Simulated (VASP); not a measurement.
# Ta (Fm-3m) in VASP: notebook, part 2 of 3

VASP 6.6.1. Earlier steps stand in the parts before.

## 3. Single point, LDA (8.89 Å³/atom)

This run uses another cell than the first one, of 8.89 Å³/atom.

The input, INCAR:

```
SYSTEM = Ta
PREC     = Accurate       ! precision mode
ENCUT    = 500            ! plane-wave cutoff, eV
EDIFF    = 1E-6           ! SCF threshold, eV
ISMEAR   = -1             ! smearing method
SIGMA    = 0.1            ! smearing width, eV
LREAL    = .False.        ! projectors in reciprocal space
LASPH    = .True.         ! aspherical terms in the spheres
NELM     = 120            ! most SCF steps
ALGO     = Normal         ! electronic algorithm
ISIF     = 2              ! what is computed and relaxed
LWAVE    = .False.        ! write WAVECAR
LCHARG   = .True.         ! write CHGCAR
LELF     = .True.         ! ELF
LVHAR    = .True.       
NBANDS   = 12             ! bands
GGA_COMPAT= .False.
```

The input, KPOINTS:

```
Automatic mesh
0
Gamma
  16 16 16
  0 0 0
```

The input, POSCAR:

```
Ta
1.0
    0.0000000000      1.6440566258      1.6440566258
    1.6440566258      0.0000000000      1.6440566258
    1.6440566258      1.6440566258      0.0000000000
Ta
1
Direct
    0.0000000000      0.0000000000      0.0000000000
```

Potentials or basis: VASP PAW LDA potentials, release 64 (Ta_pv).

Launch:

```sh
> cat potpaw_LDA.64/Ta_pv/POTCAR > POTCAR
> mpirun -np 1 vasp_std > vasp.out
```

OUTCAR:

```text
SYSTEM = Ta
   PREC = Accurate
   ENCUT = 500
   EDIFF = 1E-6
   ISMEAR = -1
   LREAL = .False.
   LASPH = .True.
   NELM = 120
   ISIF = 2

 ion  position               nearest neighbor table
   1  0.000  0.000  0.000-

  LATTYP: Found a face centered cubic cell.
 ALAT       =     3.2881132516

  Lattice vectors:

 A1 = (   0.0000000000,   1.6440566258,   1.6440566258)
 A2 = (   1.6440566258,   0.0000000000,   1.6440566258)
 A3 = (   1.6440566258,   1.6440566258,   0.0000000000)

Analysis of symmetry for initial positions (statically):
=====================================================================
 Subroutine PRICEL returns:
 Original cell was already a primitive cell.

 Routine SETGRP: Setting up the symmetry group for a
 face centered cubic supercell.

 Subroutine GETGRP returns: Found 48 space group operations
 (whereof 48 operations were pure point group operations)
 out of a pool of 48 trial point group operations.

The static configuration has the point symmetry O_h .

Analysis of symmetry for dynamics (positions and initial velocities):
=====================================================================
 Subroutine PRICEL returns:
 Original cell was already a primitive cell.

 Routine SETGRP: Setting up the symmetry group for a
 face centered cubic supercell.

 Subroutine GETGRP returns: Found 48 space group operations
 (whereof 48 operations were pure point group operations)
 out of a pool of 48 trial point group operations.

The dynamic configuration has the point symmetry O_h .

 Subroutine INISYM returns: Found 48 space group operations
 (whereof 48 operations are pure point group operations),
 and found     1 'primitive' translations

----------------------------------------------------------------------------------------

                                     Primitive cell

  volume of cell :       8.8875

  direct lattice vectors                    reciprocal lattice vectors
     0.000000000  1.644056626  1.644056626    -0.304125778  0.304125778  0.304125778
     1.644056626  0.000000000  1.644056626     0.304125778 -0.304125778  0.304125778
     1.644056626  1.644056626  0.000000000     0.304125778  0.304125778 -0.304125778

  length of vectors
     2.325047178  2.325047178  2.325047178     0.526761299  0.526761299  0.526761299

  position of ions in fractional coordinates (direct lattice)
     0.000000000  0.000000000  0.000000000

  ion indices of the primitive-cell ions
   primitive index   ion index
                 1           1

----------------------------------------------------------------------------------------

 KPOINTS: Automatic mesh

Automatic generation of k-mesh.
 Grid dimensions read from file:
 generate k-points for:   16   16   16

 Generating k-lattice:

  Cartesian coordinates                     Fractional coordinates (reciprocal lattice)
    -0.019007861  0.019007861  0.019007861     0.062500000  0.000000000  0.000000000
     0.019007861 -0.019007861  0.019007861     0.000000000  0.062500000  0.000000000
     0.019007861  0.019007861 -0.019007861     0.000000000  0.000000000  0.062500000

  Length of vectors
     0.032922581  0.032922581  0.032922581

  Shift w.r.t. Gamma in fractional coordinates (k-lattice)
     0.000000000  0.000000000  0.000000000

 Subroutine IBZKPT returns following result:
 ===========================================

 Found    145 irreducible k-points:

 Following reciprocal coordinates:
            Coordinates               Weight
  0.000000  0.000000  0.000000      1.000000
  0.062500  0.000000  0.000000      8.000000
  0.125000  0.000000  0.000000      8.000000
  0.187500  0.000000  0.000000      8.000000
  0.250000  0.000000  0.000000      8.000000
  0.312500  0.000000  0.000000      8.000000
[... 16 lines left out ...]
 -0.125000  0.062500  0.000000     24.000000
 -0.062500  0.062500  0.000000     12.000000
 [... further k-points ...]
   k-points           NKPTS =    145   k-points in BZ     NKDIM =    145   number of bands    NBANDS=     12
   number of dos      NEDOS =    301   number of ions     NIONS =      1
   total plane-waves  NPLWV =   5832
   dimension x,y,z NGX =    18 NGY =   18 NGZ =   18
   dimension x,y,z NGXF=    36 NGYF=   36 NGZF=   36
   ions per type =               1
   NGX,Y,Z   is equivalent  to a cutoff of  12.87, 12.87, 12.87 a.u.
   NGXF,Y,Z  is equivalent  to a cutoff of  25.74, 25.74, 25.74 a.u.
 SYSTEM =  Ta
   PREC   = accura    normal or accurate (medium, high low for compatibility)
   ISTART =      0    job   : 0-new  1-cont  2-samecut
   ICHARG =      2    charge: 1-file 2-atom 10-const
   ISPIN  =      1    spin polarized calculation?
   LNONCOLLINEAR =      F non collinear calculations
   LSORBIT =      F    spin-orbit coupling
   LASPH  =      T    aspherical Exc in radial PAW
   ENCUT  =  500.0 eV  36.75 Ry    6.06 a.u.   4.24  4.24  4.24*2*pi/ulx,y,z
   NELM   =    120;   NELMIN=  2; NELMDL= -5     # of ELM steps
   EDIFF  = 0.1E-05   stopping-criterion for ELM
   LREAL  =      F    real-space projection
   EDIFFG = 0.1E-04   stopping-criterion for IOM
   NSW    =      0    number of steps for IOM
   IBRION =     -1    ionic relax: 0-MD 1-quasi-New 2-CG
   NFREE  =      0    steps in history (QN), initial steepest desc. (CG)
   ISIF   =      2    stress and relaxation
   ISYM   =      2    0-nonsym 1-usesym 2-fastsym
   POTIM  = 0.5000    time-step for ionic-motion
   TEBEG  =    0.0;   TEEND  =   0.0 temperature during run
   PSTRESS=    0.0 pullay stress
   NELECT =      11.0000    total number of electrons
   NUPDOWN=      -1.0000    fix difference up-down
   EMIN   =  10.00;   EMAX   =-10.00  energy-range for DOS
   EFERMI =   0.00;   METHOD = LEGACY
   ISMEAR =    -1;   SIGMA  =   0.10  broadening in eV -4-tet -1-fermi 0-gaus
   EFERMI_NEDOS =   21; number of points for ismear=-14 and -15
   IALGO  =     38    algorithm
   IMIX   =      4    mixing-type and parameters
     AMIX     =   0.40;   BMIX     =  1.00
     AMIX_MAG =   1.60;   BMIX_MAG =  1.00
  volume/ion in A,a.u.               =       8.89        59.98
  Fermi-wavevector in a.u.,A,eV,Ry     =   1.757704  3.321578 42.035494  3.089522
  Thomas-Fermi vector in A             =   2.827006
   LORBIT       =      0    0 simple, 1 ext, 2 COOP (PROOUT), +10 PAW based schemes
   GGA     = CA    functional components
   LHFCALC =     F    Hartree Fock is set to
   AEXX    =    0.0000 exact exchange contribution
   IVDW    =     0    specifies the selected vdW correction
   LEPSILON=     F    determine dielectric tensor
   LRPA    =     F    only Hartree local field effects (RPA)
 non-spin polarized calculation
  energy-cutoff  :      500.00
  volume of cell :        8.89
 maximum number of plane-waves:       238
 NGX is ok and might be reduce to    18

 number of electron      11.0000001 magnetization

 Free energy of the ion-electron system (eV)
  ---------------------------------------------------
  ext. energy  EPLUGINS =         0.00000000
  ---------------------------------------------------
  free energy    TOTEN  =        -4.15312863 eV

  energy without entropy =       -4.12717558  energy(sigma->0) =       -4.14015211

 E-fermi :  13.9935     XC(G=0): -16.8096

 val. band max:       13.9851375411   @ k =   0.1875   0.1250   0.0625
 cond. band min:      14.0157119620   @ k =   0.1875   0.0625   0.0000
 fundamental gap:      0.0305744209
 Fermi energy:        13.9935235895

 k-point     1 :       0.0000    0.0000    0.0000
  band No.  band energies     occupation
      1     -16.8484      2.00000
      2     -16.8484      2.00000
      3     -16.8484      2.00000
      4       4.6471      2.00000
      5      12.5753      2.00000
      6      12.5753      2.00000
      7      12.5753      2.00000
      8      20.2257      0.00000
      9      20.2257      0.00000
     10      28.2570      0.00000
     11      28.3275      0.00000
     12      37.8259      0.00000
[... 331 lines left out ...]
 k-point    24 :      -0.0625    0.0625    0.0000
  band No.  band energies     occupation
      1     -17.8856      2.00000
      2     -17.1359      2.00000
      3     -16.8911      2.00000
      4       5.8081      2.00000
      5      11.8025      2.00000
      6      12.9892      1.99991
      7      13.3017      1.99802
      8      19.0120      0.00000
      9      20.0888      0.00000
     10      28.2528      0.00000
     11      30.2951      0.00000
     12      35.3883      0.00000

 [... further k-points ...]

------------------------ aborting loop because EDIFF is reached ----------------------------------------

  FORCE on cell =-STRESS in cart. coord.  units (eV):
  Direction    XX          YY          ZZ          XY          YZ          ZX
  --------------------------------------------------------------------------------------
  -------------------------------------------------------------------------------------
  Total       29.3341696     29.3341696     29.3341696      0.0000000      0.0000000      0.0000000
  in kB     5288.1537029   5288.1537029   5288.1537029      0.0000000      0.0000000      0.0000000
  external PRESSURE =    5288.1537029 kB  Pullay stress =       0.0000000 kB

 VOLUME and BASIS-vectors are now :
 -----------------------------------------------------------------------------
  energy-cutoff  :      500.00
  volume of cell :        8.89
      direct lattice vectors                 reciprocal lattice vectors
     0.000000000  1.644056626  1.644056626    -0.304125778  0.304125778  0.304125778
     1.644056626  0.000000000  1.644056626     0.304125778 -0.304125778  0.304125778
     1.644056626  1.644056626  0.000000000     0.304125778  0.304125778 -0.304125778

 POSITION                                       TOTAL-FORCE (eV/Angst)
 -----------------------------------------------------------------------------------
      0.00000      0.00000      0.00000         0.000000      0.000000      0.000000
 -----------------------------------------------------------------------------------
    total drift:                               -0.000000      0.000000      0.000000

  FREE ENERGIE OF THE ION-ELECTRON SYSTEM (eV)
  ---------------------------------------------------
  free  energy   TOTEN  =        -4.1531286343 eV

  energy  without entropy=       -4.1271755839  energy(sigma->0) =       -4.14015211
```

It took 8.8 s on 1 thread of Intel Xeon 8481C, shared host; peak memory 0.13 GiB.

What came out:

```
Free energy            : -4.1531 eV
Pressure               : 528.8 GPa
Band gap on the k mesh : zero (an odd number of electrons rules out a gap without spin polarisation)
```

Levels at points of the mesh, in eV from the Fermi level:
| k point | band 1 | band 2 | band 3 | band 4 | band 5 | band 6 | band 7 | band 8 | band 9 | band 10 |
| --- | --- | --- | --- | --- | --- | --- | --- | --- | --- | --- |
| (0.00, 0.00, 0.00) | -30.84 | -30.84 | -30.84 | -9.35 | -1.42 | -1.42 | -1.42 | 6.23 | 6.23 | 14.26 |
| (0.50, 0.00, 0.00) | -39.30 | -31.90 | -31.90 | -9.06 | -2.20 | -2.20 | 6.94 | 12.57 | 12.57 | 14.21 |
| (0.50, 0.50, 0.00) | -38.63 | -33.90 | -33.90 | -11.41 | -10.06 | 12.75 | 13.11 | 14.20 | 14.73 | 14.73 |

Caveat: the cell stands under pressure; spin-orbit coupling is left out, which moves the levels of the heavy elements.

## 4. Single point, LDA (10.67 Å³/atom)

This run uses another cell than the first one, of 10.67 Å³/atom.

The input, INCAR:

```
SYSTEM = Ta
  PREC = Accurate
  ENCUT = 500
  EDIFF = 1E-6
  ISMEAR = -1
  SIGMA = 0.1
  LREAL = .False.
  LASPH = .True.
  NELM = 120
  ALGO = Normal
  ISIF = 2
  LWAVE = .False.
  LCHARG = .True.
  LELF = .True.
  LVHAR = .True.
  NBANDS = 12
  GGA_COMPAT = .False.
```

KPOINTS is that of step 3.

The input, POSCAR:

```
Ta
1.0
    0.0000000000      1.7470708616      1.7470708616
    1.7470708616      0.0000000000      1.7470708616
    1.7470708616      1.7470708616      0.0000000000
Ta
1
Direct
    0.0000000000      0.0000000000      0.0000000000
```

Launch:

```sh
> cat potpaw_LDA.64/Ta_pv/POTCAR > POTCAR
> mpirun -np 1 vasp_std > vasp.out
```

It took 14 s on 1 thread of Intel Xeon 8481C, shared host; peak memory 0.13 GiB.

It converged, with:

```
Free energy            : -8.4559 eV
Pressure               : 275.4 GPa
Band gap on the k mesh : zero (an odd number of electrons rules out a gap without spin polarisation)
```

Levels at points of the mesh, in eV from the Fermi level:
| k point | band 2 | band 3 | band 4 | band 5 | band 6 | band 7 | band 8 | band 9 |
| --- | --- | --- | --- | --- | --- | --- | --- | --- |
| (0.00, 0.00, 0.00) | -31.49 | -31.49 | -9.69 | -0.65 | -0.65 | -0.65 | 5.51 | 5.51 |
| (0.50, 0.00, 0.00) | -32.17 | -32.17 | -7.75 | -1.25 | -1.25 | 4.83 | 10.57 | 10.57 |
| (0.50, 0.50, 0.00) | -33.44 | -33.44 | -9.12 | -7.79 | 9.25 | 10.66 | 12.23 | 12.23 |

Caveat: the cell stands under pressure; spin-orbit coupling is left out, which moves the levels of the heavy elements.

## 5. Single point, LDA (14.22 Å³/atom)

This run uses another cell than the first one, of 14.22 Å³/atom.

The input, INCAR:

```
PREC     = Accurate       # precision mode
ENCUT    = 500            # plane-wave cutoff, eV
EDIFF    = 1E-6           # SCF threshold, eV
ISMEAR   = -1             # smearing method
SIGMA    = 0.1            # smearing width, eV
LREAL    = F              # projectors in reciprocal space
LASPH    = T              # aspherical terms in the spheres
NELM     = 120            # most SCF steps
ALGO     = Normal         # electronic algorithm
ISIF     = 2              # what is computed and relaxed
LWAVE    = F              # write WAVECAR
LCHARG   = F              # write CHGCAR
GGA      = CA             # functional
NBANDS   = 12             # bands
GGA_COMPAT= F
```

The input, KPOINTS:

```
regular mesh
0
Gamma
  16 16 16
```

The input, POSCAR:

```
Ta
1.0
    0.0000000000      1.9229002946      1.9229002946
    1.9229002946      0.0000000000      1.9229002946
    1.9229002946      1.9229002946      0.0000000000
Ta
1
Direct
    0.0000000000      0.0000000000      0.0000000000
```

Launch:

```sh
> cat potpaw_LDA.64/Ta_pv/POTCAR > POTCAR
> mpirun -np 1 vasp_std > vasp.out
```

Wall time 17 s (1 thread of Intel Xeon 8481C, shared host); peak memory 0.13 GiB.

Results (log left out):

```yaml
Free_energy: -11.8704 eV
Pressure: 72.1 GPa
Band_gap_on_the_k_mesh: zero (an odd number of electrons rules out a gap without spin polarisation)
```

Levels at points of the mesh, in eV from the Fermi level:
```
           k point  band 2  band 3  band 4  band 5  band 6  band 7  band 8  band 9
(0.00, 0.00, 0.00)  -32.51  -32.51   -9.19    0.06    0.06    0.06    4.37    4.37
(0.50, 0.00, 0.00)  -32.82  -32.82   -6.00   -0.32   -0.32    2.17    7.84    7.84
(0.50, 0.50, 0.00)  -33.39  -33.39   -6.35   -5.14    5.17    7.84    8.92    8.92
```

Caveat: the cell stands under pressure; spin-orbit coupling is left out, which moves the levels of the heavy elements.

(Continued in part 3 of 3.)

The gap in the log of VASP goes by the Fermi energy; the results here count the filled bands.